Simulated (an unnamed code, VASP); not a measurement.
# S: VASP beside the unnamed code

```xyz
1
Lattice="0.0000 1.9445 1.8946 1.9445 0.0000 1.8946 1.9445 1.9445 0.0000" Properties=species:S:1:pos:R:3 pbc="T T T"
S     0.0000    0.0000    0.0000
```

Change from the starting cell: strain -0.025 along x and y, -0.050 along z, atoms carried along.

Alike in both runs: task single point; functional PBEsol; k mesh 20 × 20 × 20; occupations gaussian, width 0.15 eV; no spin polarisation.

```csv
,VASP,unnamed code
version,VASP 6.6.1,unnamed code
potentials or method,"VASP PAW PBE potentials, release 64 (S)","scalar-relativistic, plane waves, PAW"
plane-wave cutoff (eV),520,420
valence electrons in the cell,6,6
```

The unnamed code gave:

| Property | Result |
| --- | --- |
| gap on the k mesh at the Fermi level (eV) | none |
| pressure (GPa) | 4.3 |
| traceless stress, the component that is largest in VASP (GPa) | -1.46 |

Task: What did VASP give for the same quantities?

Result: gap on the k mesh at the Fermi level (eV): none; pressure (GPa): 4.3; traceless stress, the component that is largest in VASP (GPa): -1.45.

VASP's potentials were made for PBE, not for PBEsol. A gap of «none» marks a metal or a gap that the smearing closes. With one functional, cell and mesh, what is left measures potentials, basis and numerics.
